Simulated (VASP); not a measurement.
Here is a VASP 6.6.1 calculation.

Contents of POSCAR:

```
AlRu
1.0
    0.0000000000      2.4686721687      2.4686721687
    2.4686721687      0.0000000000      2.4686721687
    2.4686721687      2.4686721687      0.0000000000
Ru Al
1 1
Direct
    0.0000000000      0.0000000000      0.0000000000
    0.5000000000      0.5000000000      0.5000000000
```

File INCAR.step1:

```
ALGO = Normal
EDIFF = 1E-5
ENCUT = 550
GGA = PE
GGA_COMPAT = F
ISMEAR = -1
LASPH = T
LCHARG = F
LREAL = F
LWAVE = T
NBANDS = 16
NELM = 120
PREC = Accurate
SIGMA = 0.05
```

File INCAR.step2:

```
ALGO = Normal
EDIFF = 1E-6
ENCUT = 550
GGA_COMPAT = F
ISIF = 2
ISMEAR = -1
ISTART = 1
LASPH = T
LCHARG = T
LELF = T
LMIXTAU = T
LREAL = F
LVHAR = T
LWAVE = F
METAGGA = R2SCAN
NBANDS = 16
NELM = 120
PREC = Accurate
SIGMA = 0.05
```

File KPOINTS:

```
k-points
0
Gamma
  13 13 13
```

Potentials or basis: VASP PAW PBE potentials, release 64 (Ru_pv, Al).

Run with:

```console
$ cat potpaw_PBE.64/Ru_pv/POTCAR potpaw_PBE.64/Al/POTCAR > POTCAR
$ cp INCAR.step1 INCAR
$ mpirun -np 1 vasp_std > vasp.out
$ cp INCAR.step2 INCAR
$ mpirun -np 1 vasp_std > vasp.out
```

Problem. Predict the pressure.

Solution. 0.1 GPa.

Problem. Estimate the band gap on the k mesh.

Solution. Zero (an odd number of electrons rules out a gap without spin polarisation).

Caveat: an empty level that is flat over the whole mesh can mark a ghost state of the potentials, or a narrow d or f band; the PAW data sets were made with another functional, which shifts forces and pressure a little.

Run time: the r2SCAN single point behind this (2 atoms in its input) took 3.2 min of wall time on one MPI rank of Intel Xeon 8481C. The machine was shared with other jobs, which can slow a run.
